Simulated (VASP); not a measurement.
# Lu (P6_3/mmc) in VASP: a series of runs

Lu is run at these levels: r2SCAN; tasks: single point.

Everything below comes from runs of VASP 6.6.1. Logs are shortened: lines on timing, memory, paths and dates and some standing lists are left out, and cuts for length are marked.

### 1 The cell of the first run

The structure is hexagonal, space group P6_3/mmc (No. 194). The conventional cell has a = 3.270 Å, b = 3.270 Å, c = 5.040 Å, α = 90.00°, β = 90.00°, γ = 120.00°. Within 4.1 Å of Lu (site symmetry -6m2) lie 12 Lu at 3.15 to 3.27 Å.

### 2 Single point, r2SCAN

POSCAR

```
Lu
1.0
    3.2701361486      0.0000000000      0.0000000000
   -1.6350680743      2.8320209785      0.0000000000
    0.0000000000      0.0000000000      5.0395035162
Lu
2
Direct
    0.3333333333      0.6666666667      0.2500000000
    0.6666666667      0.3333333333      0.7500000000
```

INCAR.step1

```
SYSTEM = Lu
PREC     = Accurate       ! precision mode
ENCUT    = 520            ! plane-wave cutoff, eV
ISMEAR   = 1              ! smearing method
SIGMA    = 0.05           ! smearing width, eV
LREAL    = .FALSE.        ! projectors in reciprocal space
LASPH    = .TRUE.         ! aspherical terms in the spheres
NELM     = 80             ! most SCF steps
NBANDS   = 32             ! bands
GGA      = PE             ! functional
ALGO     = Normal         ! electronic algorithm
EDIFF    = 1E-4           ! SCF threshold, eV
LWAVE    = .TRUE.         ! write WAVECAR
LCHARG   = .FALSE.        ! write CHGCAR
```

INCAR.step2

```
SYSTEM = Lu
PREC     = Accurate       ! precision mode
ENCUT    = 520            ! plane-wave cutoff, eV
EDIFF    = 1E-6           ! SCF threshold, eV
ISMEAR   = 1              ! smearing method
SIGMA    = 0.05           ! smearing width, eV
LREAL    = .FALSE.        ! projectors in reciprocal space
LASPH    = .TRUE.         ! aspherical terms in the spheres
NELM     = 80             ! most SCF steps
ALGO     = Normal         ! electronic algorithm
ISIF     = 2              ! what is computed and relaxed
LWAVE    = .FALSE.        ! write WAVECAR
LCHARG   = .FALSE.        ! write CHGCAR
METAGGA  = R2SCAN         ! meta-GGA
LMIXTAU  = .TRUE.       
NBANDS   = 32             ! bands
ISTART   = 1
```

KPOINTS

```
regular mesh
0
G
  7 7 4
  0 0 0
```

Potentials or basis: VASP PAW PBE potentials, release 64 (Lu).

On the command line:

```console
$ cat potpaw_PBE.64/Lu/POTCAR > POTCAR
$ cp INCAR.step1 INCAR
$ mpirun -np 1 vasp_std > vasp.out
$ cp INCAR.step2 INCAR
$ mpirun -np 1 vasp_std > vasp.out
```

OUTCAR:

```text
SYSTEM = Lu
   PREC = Accurate
   ENCUT = 520
   EDIFF = 1E-6
   ISMEAR = 1
   LREAL = .FALSE.
   LASPH = .TRUE.
   NELM = 80
   ISIF = 2
   METAGGA = R2SCAN
   ISTART = 1

 ion  position               nearest neighbor table
   1  0.333  0.667  0.250-   2 3.15   2 3.15   2 3.15   2 3.15   2 3.15   2 3.15
   2  0.667  0.333  0.750-   1 3.15   1 3.15   1 3.15   1 3.15   1 3.15   1 3.15

  LATTYP: Found a hexagonal cell.
 ALAT       =     3.2701361486
 C/A-ratio  =     1.5410684104

  Lattice vectors:

 A1 = (   3.2701361486,   0.0000000000,   0.0000000000)
 A2 = (  -1.6350680743,   2.8320209785,   0.0000000000)
 A3 = (   0.0000000000,   0.0000000000,   5.0395035162)

Analysis of symmetry for initial positions (statically):
=====================================================================
 Subroutine PRICEL returns:
 Original cell was already a primitive cell.

 Routine SETGRP: Setting up the symmetry group for a
 hexagonal supercell.

 Subroutine GETGRP returns: Found 24 space group operations
 (whereof 12 operations were pure point group operations)
 out of a pool of 24 trial point group operations.

The static configuration has the point symmetry D_3d.
 The point group associated with its full space group is D_6h.

Analysis of symmetry for dynamics (positions and initial velocities):
=====================================================================
 Subroutine PRICEL returns:
 Original cell was already a primitive cell.

 Routine SETGRP: Setting up the symmetry group for a
 hexagonal supercell.

 Subroutine GETGRP returns: Found 24 space group operations
 (whereof 12 operations were pure point group operations)
 out of a pool of 24 trial point group operations.

The dynamic configuration has the point symmetry D_3d.
 The point group associated with its full space group is D_6h.

 Subroutine INISYM returns: Found 24 space group operations
 (whereof 12 operations are pure point group operations),
 and found     1 'primitive' translations

----------------------------------------------------------------------------------------

                                     Primitive cell

  volume of cell :      46.6713

  direct lattice vectors                    reciprocal lattice vectors
     3.270136149  0.000000000  0.000000000     0.305797665  0.176552364  0.000000000
    -1.635068074  2.832020979  0.000000000     0.000000000  0.353104729  0.000000000
     0.000000000  0.000000000  5.039503516     0.000000000  0.000000000  0.198432246

  length of vectors
     3.270136149  3.270136149  5.039503516     0.353104729  0.353104729  0.198432246

  position of ions in fractional coordinates (direct lattice)
     0.333333333  0.666666667  0.250000000
     0.666666667  0.333333333  0.750000000

  ion indices of the primitive-cell ions
   primitive index   ion index
                 1           1
                 2           2

----------------------------------------------------------------------------------------

 KPOINTS: regular mesh

Automatic generation of k-mesh.
 Grid dimensions read from file:
 generate k-points for:    7    7    4

 Generating k-lattice:

  Cartesian coordinates                     Fractional coordinates (reciprocal lattice)
     0.043685381  0.025221766  0.000000000     0.142857143  0.000000000  0.000000000
     0.000000000  0.050443533  0.000000000     0.000000000  0.142857143  0.000000000
     0.000000000  0.000000000  0.049608061     0.000000000  0.000000000  0.250000000

  Length of vectors
     0.050443533  0.050443533  0.049608061

  Shift w.r.t. Gamma in fractional coordinates (k-lattice)
     0.000000000  0.000000000  0.000000000

 Subroutine IBZKPT returns following result:
 ===========================================

 Found     24 irreducible k-points:

 Following reciprocal coordinates:
            Coordinates               Weight
  0.000000  0.000000  0.000000      1.000000
  0.142857  0.000000  0.000000      6.000000
  0.285714  0.000000  0.000000      6.000000
  0.428571 -0.000000  0.000000      6.000000
  0.142857  0.142857  0.000000      6.000000
  0.285714  0.142857  0.000000     12.000000
[... 16 lines left out ...]
  0.428571  0.142857  0.500000      6.000000
  0.285714  0.285714  0.500000      6.000000
   k-points           NKPTS =     24   k-points in BZ     NKDIM =     24   number of bands    NBANDS=     32
   number of dos      NEDOS =    301   number of ions     NIONS =      2
   total plane-waves  NPLWV =  23040
   dimension x,y,z NGX =    24 NGY =   24 NGZ =   40
   dimension x,y,z NGXF=    48 NGYF=   48 NGZF=   80
   ions per type =               2
   NGX,Y,Z   is equivalent  to a cutoff of  12.20, 12.20, 13.20 a.u.
   NGXF,Y,Z  is equivalent  to a cutoff of  24.40, 24.40, 26.39 a.u.
 SYSTEM =  Lu
   PREC   = accura    normal or accurate (medium, high low for compatibility)
   ISTART =      1    job   : 0-new  1-cont  2-samecut
   ICHARG =      0    charge: 1-file 2-atom 10-const
   ISPIN  =      1    spin polarized calculation?
   LNONCOLLINEAR =      F non collinear calculations
   LSORBIT =      F    spin-orbit coupling
   LASPH  =      T    aspherical Exc in radial PAW
   ENCUT  =  520.0 eV  38.22 Ry    6.18 a.u.   6.08  6.08  9.37*2*pi/ulx,y,z
   NELM   =     80;   NELMIN=  2; NELMDL=  0     # of ELM steps
   EDIFF  = 0.1E-05   stopping-criterion for ELM
   LREAL  =      F    real-space projection
   EDIFFG = 0.1E-04   stopping-criterion for IOM
   NSW    =      0    number of steps for IOM
   IBRION =     -1    ionic relax: 0-MD 1-quasi-New 2-CG
   NFREE  =      0    steps in history (QN), initial steepest desc. (CG)
   ISIF   =      2    stress and relaxation
   ISYM   =      2    0-nonsym 1-usesym 2-fastsym
   POTIM  = 0.5000    time-step for ionic-motion
   TEBEG  =    0.0;   TEEND  =   0.0 temperature during run
   PSTRESS=    0.0 pullay stress
   NELECT =      50.0000    total number of electrons
   NUPDOWN=      -1.0000    fix difference up-down
   EMIN   =  10.00;   EMAX   =-10.00  energy-range for DOS
   EFERMI =   0.00;   METHOD = LEGACY
   ISMEAR =     1;   SIGMA  =   0.05  broadening in eV -4-tet -1-fermi 0-gaus
   EFERMI_NEDOS =   21; number of points for ismear=-14 and -15
   IALGO  =     38    algorithm
   IMIX   =      4    mixing-type and parameters
     AMIX     =   0.40;   BMIX     =  1.00
     AMIX_MAG =   1.60;   BMIX_MAG =  1.00
  volume/ion in A,a.u.               =      23.34       157.48
  Fermi-wavevector in a.u.,A,eV,Ry     =   1.675129  3.165534 38.178706  2.806056
  Thomas-Fermi vector in A             =   2.759802
   LORBIT       =      0    0 simple, 1 ext, 2 COOP (PROOUT), +10 PAW based schemes
   METAGGA = R2SCAN    functional components
   LHFCALC =     F    Hartree Fock is set to
   AEXX    =    0.0000 exact exchange contribution
   IVDW    =     0    specifies the selected vdW correction
   LEPSILON=     F    determine dielectric tensor
   LRPA    =     F    only Hartree local field effects (RPA)
 non-spin polarized calculation
 Methfessel and Paxton  Order N= 1 SIGMA  =   0.05
  energy-cutoff  :      520.00
  volume of cell :       46.67
 maximum number of plane-waves:      1280
   NGX = 13   NGY = 13   NGZ = 19

 number of electron      49.9999981 magnetization

 Free energy of the ion-electron system (eV)
  ---------------------------------------------------
  ext. energy  EPLUGINS =         0.00000000
  ---------------------------------------------------
  free energy    TOTEN  =       -75.63227087 eV

  energy without entropy =      -75.63184168  energy(sigma->0) =      -75.63212781

 E-fermi :   3.1189     XC(G=0): -12.8467

 val. band max:        3.1081597001   @ k =   0.2857   0.2857   0.5000
 cond. band min:       3.1220001403   @ k =   0.1429   0.1429   0.0000
 fundamental gap:      0.0138404403
 Fermi energy:         3.1188763529

 k-point     1 :       0.0000    0.0000    0.0000
  band No.  band energies     occupation
      1     -54.3807      2.00000
      2     -54.2721      2.00000
      3     -25.0478      2.00000
      4     -24.1394      2.00000
      5     -24.1394      2.00000
      6     -23.9637      2.00000
[... 24 lines left out ...]
     31       7.3038      0.00000
     32       7.3039      0.00000

 k-point     2 :       0.1429    0.0000    0.0000
  band No.  band energies     occupation
      1     -54.3676      2.00000
      2     -54.2684      2.00000
      3     -24.9808      2.00000
      4     -24.2695      2.00000
      5     -24.1841      2.00000
      6     -24.0999      2.00000
[... 24 lines left out ...]
     31       7.2200      0.00000
     32       7.2854      0.00000

 k-point     3 :       0.2857    0.0000    0.0000
  band No.  band energies     occupation
      1     -54.3357      2.00000
      2     -54.2624      2.00000
      3     -24.8055      2.00000
      4     -24.5634      2.00000
      5     -24.3817      2.00000
      6     -24.2769      2.00000
[... 24 lines left out ...]
     31       8.5677      0.00000
     32       8.8596      0.00000

 k-point     4 :       0.4286   -0.0000    0.0000
  band No.  band energies     occupation
      1     -54.3049      2.00000
      2     -54.2626      2.00000
      3     -24.7972      2.00000
      4     -24.6081      2.00000
      5     -24.5891      2.00000
      6     -24.3465      2.00000
[... 24 lines left out ...]
     31      10.6214      0.00000
     32      10.8010      0.00000

 k-point     5 :       0.1429    0.1429    0.0000
  band No.  band energies     occupation
      1     -54.3450      2.00000
      2     -54.2636      2.00000
      3     -24.8589      2.00000
      4     -24.4261      2.00000
      5     -24.3895      2.00000
      6     -24.1930      2.00000
[... 584 lines left out ...]
     31       9.5083      0.00000
     32       9.5083      0.00000

 k-point    22 :       0.2857    0.1429    0.5000
  band No.  band energies     occupation
      1     -54.2872      2.00000
      2     -54.2872      2.00000
      3     -24.8156      2.00000
      4     -24.8156      2.00000
      5     -24.2973      2.00000
      6     -24.2973      2.00000
[... 24 lines left out ...]
     31      10.1955      0.00000
     32      10.1955      0.00000

 k-point    23 :       0.4286    0.1429    0.5000
  band No.  band energies     occupation
      1     -54.2795      2.00000
      2     -54.2795      2.00000
      3     -24.8908      2.00000
      4     -24.8908      2.00000
      5     -24.3445      2.00000
      6     -24.3445      2.00000
[... 24 lines left out ...]
     31      10.5498      0.00000
     32      10.5498      0.00000

 k-point    24 :       0.2857    0.2857    0.5000
  band No.  band energies     occupation
      1     -54.2776      2.00000
      2     -54.2776      2.00000
      3     -24.8255      2.00000
      4     -24.8255      2.00000
      5     -24.4683      2.00000
      6     -24.4683      2.00000
[... 24 lines left out ...]
     31      10.2041      0.00000
     32      10.2041      0.00000

------------------------ aborting loop because EDIFF is reached ----------------------------------------

  FORCE on cell =-STRESS in cart. coord.  units (eV):
  Direction    XX          YY          ZZ          XY          YZ          ZX
  --------------------------------------------------------------------------------------
  -------------------------------------------------------------------------------------
  Total        4.5036528      4.5036528      4.5563314     -0.0000000     -0.0000000      0.0000000
  in kB      154.6056764    154.6056764    156.4140771     -0.0000000     -0.0000000      0.0000000
  external PRESSURE =     155.2084767 kB  Pullay stress =       0.0000000 kB

 VOLUME and BASIS-vectors are now :
 -----------------------------------------------------------------------------
  energy-cutoff  :      520.00
  volume of cell :       46.67
      direct lattice vectors                 reciprocal lattice vectors
     3.270136149  0.000000000  0.000000000     0.305797665  0.176552364  0.000000000
    -1.635068074  2.832020979  0.000000000     0.000000000  0.353104729  0.000000000
     0.000000000  0.000000000  5.039503516     0.000000000  0.000000000  0.198432246

 POSITION                                       TOTAL-FORCE (eV/Angst)
 -----------------------------------------------------------------------------------
     -0.00000      1.88801      1.25988        -0.000000      0.000000      0.000000
      1.63507      0.94401      3.77963         0.000000     -0.000000      0.000000
 -----------------------------------------------------------------------------------
    total drift:                               -0.000000      0.000000     -0.000000

  FREE ENERGIE OF THE ION-ELECTRON SYSTEM (eV)
  ---------------------------------------------------
  free  energy   TOTEN  =       -75.6322708715 eV

  energy  without entropy=      -75.6318416756  energy(sigma->0) =      -75.63212781
```

Run time: 79 s. Hardware: 1 thread of Intel Xeon 8481C, shared host; peak memory 0.2 GiB.

Results:

```
Free energy            : -75.6323 eV
Pressure               : 15.5 GPa
Band gap on the k mesh : zero (bands 25 and 26 overlap by 2.28 eV)
```

Levels at points of the mesh, in eV from the Fermi level:
| k point | band 21 | band 22 | band 23 | band 24 | band 25 | band 26 | band 27 | band 28 |
| --- | --- | --- | --- | --- | --- | --- | --- | --- |
| (0.00, 0.00, 0.00) | -4.75 | -4.71 | -4.70 | -2.88 | 1.57 | 2.51 | 2.51 | 3.29 |
| (0.00, 0.00, 0.50) | -4.70 | -4.70 | -4.67 | -4.67 | 1.47 | 1.47 | 2.38 | 2.38 |

Caveat: the cell stands under pressure; the PAW data sets were made with another functional, which shifts forces and pressure a little; spin-orbit coupling is left out, which moves the levels of the heavy elements.

### 3 Single point, r2SCAN

This run uses another cell than the first one, of 28.78 Å³/atom.

POSCAR

```
Lu
1.0
    3.4931170357      0.0000000000      0.0000000000
   -1.7465585179      3.0251280913      0.0000000000
    0.0000000000      0.0000000000      5.4471239994
Lu
2
Direct
    0.3333333333      0.6666666667      0.2500000000
    0.6666666667      0.3333333333      0.7500000000
```

Edit INCAR.step1 of step 2 so:

```diff
@@ -7,3 +7,3 @@
 LASPH    = .TRUE.         ! aspherical terms in the spheres
-NELM     = 80             ! most SCF steps
+NELM     = 60             ! most SCF steps
 NBANDS   = 32             ! bands
```

Edit INCAR.step2 of step 2 so:

```diff
@@ -8,3 +8,3 @@
 LASPH    = .TRUE.         ! aspherical terms in the spheres
-NELM     = 80             ! most SCF steps
+NELM     = 60             ! most SCF steps
 ALGO     = Normal         ! electronic algorithm
```

KPOINTS

```
Automatic mesh
0
G
  7 7 4
  0 0 0
```

Potentials or basis: VASP PAW PBE potentials, release 64 (Lu).

On the command line:

```console
$ cat potpaw_PBE.64/Lu/POTCAR > POTCAR
$ cp INCAR.step1 INCAR
$ mpirun -np 1 vasp_std > vasp.out
$ cp INCAR.step2 INCAR
$ mpirun -np 1 vasp_std > vasp.out
```

Run time: 2.8 min. Hardware: 1 thread of Intel Xeon 8481C, shared host; peak memory 0.21 GiB.

It converged, with:

```
Free energy            : -76.1251 eV
Pressure               : 0.4 GPa
Band gap on the k mesh : zero (bands 25 and 26 overlap by 1.99 eV)
```

Levels at points of the mesh, in eV from the Fermi level:
```csv
k point,band 20,band 21,band 22,band 23,band 24,band 25,band 26,band 27,band 28,band 29
"(0.00, 0.00, 0.00)",-5.03,-5.03,-5.01,-5.01,-2.42,0.59,2.45,2.45,2.95,3.26
"(0.00, 0.00, 0.50)",-5.02,-5.01,-5.01,-4.55,-4.55,1.37,1.37,2.36,2.36,2.36
```

Caveat: the PAW data sets were made with another functional, which shifts forces and pressure a little; spin-orbit coupling is left out, which moves the levels of the heavy elements.

(Continued in part 2 of 2.)

The gap in the log of VASP goes by the Fermi energy; the results here count the filled bands.